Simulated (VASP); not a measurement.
# NbSnSe4 (F-43m) in VASP: notebook

NbSnSe4 is run at these levels: PBE; tasks: relaxation of cell and atoms.

Everything below comes from runs of VASP 6.6.1. Logs are shortened: lines on timing, memory, paths and dates and some standing lists are left out, and cuts for length are marked.

**1. The cell of the first run**

Symmetry: F-43m, No. 216, cubic system. The conventional cell has a = 8.286 Å, b = 8.286 Å, c = 8.286 Å, α = 90.00°, β = 90.00°, γ = 90.00°. Nb (site symmetry -43m) has 12 Se at 3.43 Å and 4 Sn at 3.59 Å within 4.5 Å. Within 4.5 Å of Sn (site symmetry -43m) lie 12 Se at 3.44 Å and 4 Nb at 3.59 Å. Within 3.8 Å of Se (site symmetry 3m) lie 6 Se at 2.90 to 2.96 Å and 3 Nb at 3.43 Å and 3 Sn at 3.44 Å.

The cell was built from a structure type or drawn by symmetry, and may not be a known phase.

**2. Relaxation of cell and atoms, PBE**

File INCAR:

```
PREC = Accurate
ENCUT = 500
EDIFF = 1E-7
ISMEAR = 0
SIGMA = 0.15
LREAL = False
LASPH = True
NELM = 120
ALGO = Normal
ISIF = 3
LWAVE = False
LCHARG = False
GGA = PE
IBRION = 2
NSW = 36
EDIFFG = -0.08
GGA_COMPAT = False
NELMIN = 4
```

File KPOINTS:

```
Automatic mesh
0
Gamma
  3 3 3
```

File POSCAR:

```
NbSnSe4
1.0
    0.0000000000      4.1428011400      4.1428011400
    4.1428011400      0.0000000000      4.1428011400
    4.1428011400      4.1428011400      0.0000000000
Nb Sn Se
1 1 4
Direct
    0.5000000000      0.5000000000      0.5000000000
    0.7500000000      0.7500000000      0.7500000000
    0.1261584400      0.6215246900      0.1261584400
    0.1261584400      0.1261584400      0.6215246900
    0.1261584400      0.1261584400      0.1261584400
    0.6215246900      0.1261584400      0.1261584400
```

Potentials or basis: VASP PAW PBE potentials, release 64 (Nb_sv, Sn_d, Se).

Run with:

```console
cat potpaw_PBE.64/Nb_sv/POTCAR potpaw_PBE.64/Sn_d/POTCAR potpaw_PBE.64/Se/POTCAR > POTCAR
mpirun -np 1 vasp_std > vasp.out
```

OUTCAR:

```text
PREC = Accurate
   ENCUT = 500
   EDIFF = 1E-7
   ISMEAR = 0
   LREAL = False
   LASPH = True
   NELM = 120
   ISIF = 3
   GGA = PE
   IBRION = 2
   NSW = 36
   EDIFFG = -0.08
   NELMIN = 4

 ion  position               nearest neighbor table
   1  0.500  0.500  0.500-
   2  0.750  0.750  0.750-
   3  0.126  0.622  0.126-
   4  0.126  0.126  0.622-
   5  0.126  0.126  0.126-
   6  0.622  0.126  0.126-

  LATTYP: Found a face centered cubic cell.
 ALAT       =     8.2856022800

  Lattice vectors:

 A1 = (   0.0000000000,   4.1428011400,   4.1428011400)
 A2 = (   4.1428011400,   0.0000000000,   4.1428011400)
 A3 = (   4.1428011400,   4.1428011400,   0.0000000000)

Analysis of symmetry for initial positions (statically):
=====================================================================
 Subroutine PRICEL returns:
 Original cell was already a primitive cell.

 Routine SETGRP: Setting up the symmetry group for a
 face centered cubic supercell.

 Subroutine GETGRP returns: Found 24 space group operations
 (whereof 24 operations were pure point group operations)
 out of a pool of 48 trial point group operations.

The static configuration has the point symmetry T_d .

Analysis of symmetry for dynamics (positions and initial velocities):
=====================================================================
 Subroutine PRICEL returns:
 Original cell was already a primitive cell.

 Routine SETGRP: Setting up the symmetry group for a
 face centered cubic supercell.

 Subroutine GETGRP returns: Found 24 space group operations
 (whereof 24 operations were pure point group operations)
 out of a pool of 48 trial point group operations.

The dynamic configuration has the point symmetry T_d .

 Subroutine INISYM returns: Found 24 space group operations
 (whereof 24 operations are pure point group operations),
 and found     1 'primitive' translations

----------------------------------------------------------------------------------------

                                     Primitive cell

  volume of cell :     142.2041

  direct lattice vectors                    reciprocal lattice vectors
     0.000000000  4.142801140  4.142801140    -0.120691287  0.120691287  0.120691287
     4.142801140  0.000000000  4.142801140     0.120691287 -0.120691287  0.120691287
     4.142801140  4.142801140  0.000000000     0.120691287  0.120691287 -0.120691287

  length of vectors
     5.858805558  5.858805558  5.858805558     0.209043441  0.209043441  0.209043441

  position of ions in fractional coordinates (direct lattice)
     0.500000000  0.500000000  0.500000000
     0.750000000  0.750000000  0.750000000
     0.126158440  0.621524690  0.126158440
     0.126158440  0.126158440  0.621524690
     0.126158440  0.126158440  0.126158440
     0.621524690  0.126158440  0.126158440

  ion indices of the primitive-cell ions
   primitive index   ion index
                 1           1
                 2           2
                 3           3
                 4           4
                 5           5
                 6           6

----------------------------------------------------------------------------------------

 KPOINTS: Automatic mesh

Automatic generation of k-mesh.
 Grid dimensions read from file:
 generate k-points for:    3    3    3

 Generating k-lattice:

  Cartesian coordinates                     Fractional coordinates (reciprocal lattice)
    -0.040230429  0.040230429  0.040230429     0.333333333  0.000000000  0.000000000
     0.040230429 -0.040230429  0.040230429     0.000000000  0.333333333  0.000000000
     0.040230429  0.040230429 -0.040230429     0.000000000  0.000000000  0.333333333

  Length of vectors
     0.069681147  0.069681147  0.069681147

  Shift w.r.t. Gamma in fractional coordinates (k-lattice)
     0.000000000  0.000000000  0.000000000

 Subroutine IBZKPT returns following result:
 ===========================================

 Found      4 irreducible k-points:

 Following reciprocal coordinates:
            Coordinates               Weight
  0.000000  0.000000  0.000000      1.000000
  0.333333  0.000000  0.000000      8.000000
  0.333333  0.333333  0.000000      6.000000
 -0.333333  0.333333  0.000000     12.000000
   k-points           NKPTS =      4   k-points in BZ     NKDIM =      4   number of bands    NBANDS=     30
   number of dos      NEDOS =    301   number of ions     NIONS =      6
   total plane-waves  NPLWV = 110592
   dimension x,y,z NGX =    48 NGY =   48 NGZ =   48
   dimension x,y,z NGXF=    96 NGYF=   96 NGZF=   96
   ions per type =               1   1   4
   NGX,Y,Z   is equivalent  to a cutoff of  13.62, 13.62, 13.62 a.u.
   NGXF,Y,Z  is equivalent  to a cutoff of  27.24, 27.24, 27.24 a.u.
 SYSTEM =  unknown system
   PREC   = accura    normal or accurate (medium, high low for compatibility)
   ISTART =      0    job   : 0-new  1-cont  2-samecut
   ICHARG =      2    charge: 1-file 2-atom 10-const
   ISPIN  =      1    spin polarized calculation?
   LNONCOLLINEAR =      F non collinear calculations
   LSORBIT =      F    spin-orbit coupling
   LASPH  =      T    aspherical Exc in radial PAW
   ENCUT  =  500.0 eV  36.75 Ry    6.06 a.u.  10.68 10.68 10.68*2*pi/ulx,y,z
   NELM   =    120;   NELMIN=  4; NELMDL= -5     # of ELM steps
   EDIFF  = 0.1E-06   stopping-criterion for ELM
   LREAL  =      F    real-space projection
   EDIFFG = -.8E-01   stopping-criterion for IOM
   NSW    =     36    number of steps for IOM
   IBRION =      2    ionic relax: 0-MD 1-quasi-New 2-CG
   NFREE  =      1    steps in history (QN), initial steepest desc. (CG)
   ISIF   =      3    stress and relaxation
   ISYM   =      2    0-nonsym 1-usesym 2-fastsym
   POTIM  = 0.5000    time-step for ionic-motion
   TEBEG  =    0.0;   TEEND  =   0.0 temperature during run
   PSTRESS=    0.0 pullay stress
   NELECT =      51.0000    total number of electrons
   NUPDOWN=      -1.0000    fix difference up-down
   EMIN   =  10.00;   EMAX   =-10.00  energy-range for DOS
   EFERMI =   0.00;   METHOD = LEGACY
   ISMEAR =     0;   SIGMA  =   0.15  broadening in eV -4-tet -1-fermi 0-gaus
   EFERMI_NEDOS =   21; number of points for ismear=-14 and -15
   IALGO  =     38    algorithm
   IMIX   =      4    mixing-type and parameters
     AMIX     =   0.40;   BMIX     =  1.00
     AMIX_MAG =   1.60;   BMIX_MAG =  1.00
  volume/ion in A,a.u.               =      23.70       159.94
  Fermi-wavevector in a.u.,A,eV,Ry     =   1.163128  2.197993 18.406866  1.352866
  Thomas-Fermi vector in A             =   2.299681
   LORBIT       =      0    0 simple, 1 ext, 2 COOP (PROOUT), +10 PAW based schemes
   GGA     = PE    functional components
   LHFCALC =     F    Hartree Fock is set to
   AEXX    =    0.0000 exact exchange contribution
   IVDW    =     0    specifies the selected vdW correction
   LEPSILON=     F    determine dielectric tensor
   LRPA    =     F    only Hartree local field effects (RPA)
 conjugate gradient relaxation of ions
 non-spin polarized calculation
 Gauss-broadening in eV      SIGMA  =   0.15
  energy-cutoff  :      500.00
  volume of cell :      142.20
 maximum number of plane-waves:      3695
 NGX is ok and might be reduce to    48
   NGX = 21   NGY = 21   NGZ = 21

--------------------------------------- Ionic step        1  -------------------------------------------

 number of electron      50.9999998 magnetization

 Free energy of the ion-electron system (eV)
  ---------------------------------------------------
  ext. energy  EPLUGINS =         0.00000000
  ---------------------------------------------------
  free energy    TOTEN  =       -23.56823203 eV

  energy without entropy =      -23.45346942  energy(sigma->0) =      -23.51085073

------------------------ aborting loop because EDIFF is reached ----------------------------------------

  FORCE on cell =-STRESS in cart. coord.  units (eV):
  Direction    XX          YY          ZZ          XY          YZ          ZX
  --------------------------------------------------------------------------------------
  -------------------------------------------------------------------------------------
  Total       -5.1144114     -5.1144114     -5.1144114     -0.0000000     -0.0000000      0.0000000
  in kB      -57.6227510    -57.6227510    -57.6227510     -0.0000000     -0.0000000      0.0000000
  external PRESSURE =     -57.6227510 kB  Pullay stress =       0.0000000 kB

 VOLUME and BASIS-vectors are now :
 -----------------------------------------------------------------------------
  energy-cutoff  :      500.00
  volume of cell :      142.20
      direct lattice vectors                 reciprocal lattice vectors
     0.000000000  4.142801140  4.142801140    -0.120691287  0.120691287  0.120691287
     4.142801140  0.000000000  4.142801140     0.120691287 -0.120691287  0.120691287
     4.142801140  4.142801140  0.000000000     0.120691287  0.120691287 -0.120691287
[... 121 lines left out ...]
 POSITION                                       TOTAL-FORCE (eV/Angst)
 -----------------------------------------------------------------------------------
      4.00717      4.00717      4.00717         0.000000      0.000000      0.000000
      6.01076      6.01076      6.01076         0.000000      0.000000      0.000000
      2.99771      1.00947      2.99771         0.055755     -0.055755      0.055755
      2.99771      2.99771      1.00947         0.055755      0.055755     -0.055755
      1.00947      1.00947      1.00947        -0.055755     -0.055755     -0.055755
      1.00947      2.99771      2.99771        -0.055755      0.055755      0.055755
 -----------------------------------------------------------------------------------
    total drift:                               -0.000025     -0.000025     -0.000025

  FREE ENERGIE OF THE ION-ELECTRON SYSTEM (eV)
  ---------------------------------------------------
  free  energy   TOTEN  =       -23.8411340008 eV

  energy  without entropy=      -23.7368108683  energy(sigma->0) =      -23.78897243

--------------------------------------- Ionic step        5  -------------------------------------------

 number of electron      50.9999999 magnetization

 Free energy of the ion-electron system (eV)
  ---------------------------------------------------
  ext. energy  EPLUGINS =         0.00000000
  ---------------------------------------------------
  free energy    TOTEN  =       -23.84232414 eV

  energy without entropy =      -23.73809780  energy(sigma->0) =      -23.79021097

 E-fermi :   7.2305     XC(G=0): -10.7416

 val. band max:        7.1349265848   @ k =  -0.3333   0.3333   0.0000
 cond. band min:       7.3003894269   @ k =  -0.3333   0.3333   0.0000
 fundamental gap:      0.1654628420
 Fermi energy:         7.2304593591

 k-point     1 :       0.0000    0.0000    0.0000
  band No.  band energies     occupation
      1     -48.8041      2.00000
      2     -24.8044      2.00000
      3     -24.8044      2.00000
      4     -24.8044      2.00000
      5     -14.3755      2.00000
      6     -14.3755      2.00000
[... 143 lines left out ...]
 POSITION                                       TOTAL-FORCE (eV/Angst)
 -----------------------------------------------------------------------------------
      4.00702      4.00702      4.00702        -0.000000      0.000000     -0.000000
      6.01053      6.01053      6.01053        -0.000000      0.000000     -0.000000
      3.00014      1.00688      3.00014         0.021514     -0.021514      0.021514
      3.00014      3.00014      1.00688         0.021514      0.021514     -0.021514
      1.00688      1.00688      1.00688        -0.021514     -0.021514     -0.021514
      1.00688      3.00014      3.00014        -0.021514      0.021514      0.021514
 -----------------------------------------------------------------------------------
    total drift:                               -0.000025     -0.000025     -0.000025

  FREE ENERGIE OF THE ION-ELECTRON SYSTEM (eV)
  ---------------------------------------------------
  free  energy   TOTEN  =       -23.8423241386 eV

  energy  without entropy=      -23.7380977963  energy(sigma->0) =      -23.79021097

 reached required accuracy - stopping structural energy minimisation
```

It took 2.3 min on 1 thread of Intel Xeon Platinum 8488C (Sapphire Rapids), shared host; peak memory 0.34 GiB.

What came out:

```yaml
Free_energy: -23.8423 eV
Relaxed_volume: 21.45 Å³/atom
Relaxed_cell: a = 5.667 Å, b = 5.667 Å, c = 5.667 Å, α = 60.00°, β = 60.00°, γ = 60.00°
Space_group_after_relaxing_to_0.1_Å: F-43m (No. 216)
Energy_gained_by_relaxing: 45.7 meV/atom
Ionic_steps: 5
Pressure_after_relaxing: -0.1 GPa
Largest_force_after_relaxing: 0.037 eV/Å
Band_gap_on_the_k_mesh: zero (an odd number of electrons rules out a gap without spin polarisation)
```

Forces on the atoms (eV/Å):
```
Nb   0.000  0.000  0.000
Sn   0.000  0.000  0.000
Se   0.022 -0.022  0.022
Se   0.022  0.022 -0.022
Se  -0.022 -0.022 -0.022
Se  -0.022  0.022  0.022
```

The path:
| step | energy change (eV) | largest force (eV/Å) | pressure (GPa) | volume (Å³) |
| --- | --- | --- | --- | --- |
| 1 | 0.0000 | 0.0759 | -5.76 | 142.20 |
| 2 | -0.2557 | 0.0980 | 1.86 | 125.37 |
| 3 | -0.2730 | 0.0967 | 0.03 | 128.42 |
| 4 | -0.2729 | 0.0966 | -0.12 | 128.69 |
| 5 | -0.2741 | 0.0373 | -0.11 | 128.67 |

Final structure:
```
CELL_PARAMETERS angstrom
0.00000 4.00702 4.00702
4.00702 0.00000 4.00702
4.00702 4.00702 0.00000
ATOMIC_POSITIONS crystal
Nb 0.50000 0.50000 0.50000
Sn 0.75000 0.75000 0.75000
Se 0.12564 0.62308 0.12564
Se 0.12564 0.12564 0.62308
Se 0.12564 0.12564 0.12564
Se 0.62308 0.12564 0.12564
```

Levels at points of the mesh, in eV from the Fermi level:
```
           k point  band 21  band 22  band 23  band 24  band 25  band 26  band 27  band 28  band 29  band 30
(0.00, 0.00, 0.00)    -0.78    -0.78    -0.78     1.09     1.09     1.12     1.12     1.12     1.19     1.19
```

Caveat: the k points lie up to 0.45 Å⁻¹ apart in the final cell, too coarse for converged energies and pressures of a metal; spin-orbit coupling is left out, which moves the levels of the heavy elements; the relaxation stopped at a loose force limit of 0.08 eV/Å, so its end isn't a converged minimum.

(Continued in part 2 of 3.)
